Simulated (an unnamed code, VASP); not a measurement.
One calculation of Al, two programs

```
Al
1.0
     0.00000    1.99178    1.99178
     1.99178    0.00000    1.99178
     1.99178    1.99178    0.00000
Al
1
Direct
  0.00000 0.00000 0.00000
```

Alike in both runs: functional LDA; k mesh 18 × 18 × 18; occupations gaussian, width 0.1 eV; no spin polarisation.

The unnamed code relaxed the structure, and its values are those at the end. VASP's run is a single point on that final structure, the one shown.

|  | VASP | unnamed code |
| --- | --- | --- |
| version | VASP 6.6.1 | unnamed code |
| potentials or method | VASP PAW LDA potentials, release 64 (Al), cutoff 520 eV | scalar-relativistic, plane waves, PAW |
| valence electrons in the cell | 3 | 3 |

|  | VASP | unnamed code | unnamed code less VASP |
| --- | --- | --- | --- |
| gap on the k mesh at the Fermi level (eV) | none | none | - |
| pressure (GPa) | 0.1 | 0.0 | -0.09 |

LDA's correlation is that of Perdew and Zunger in VASP and of Perdew and Wang (1992) in the unnamed code. A gap of «none» marks a metal or a gap that the smearing closes.

How long it took:

|  | unnamed code | VASP |
| --- | --- | --- |
| wall time | 4 s | not given |
| run on | 2 threads | 1 core |
| processor | AMD EPYC 7R43 (Zen 3) | AMD EPYC 9R14 (Zen 4) |
| launch command | `dft run input.yaml --threads 2 --pin off --max-ram 5120MiB --backend cpu --events-out ev --progress --plain --runs-dir out` | `mpirun -np 1 vasp_std > vasp.out` |

Each run was timed once on a shared host, so it is rough. The unnamed code's time covers its whole relaxation, of 5 steps. The unnamed code was a development build. These times show the scale of the cost.
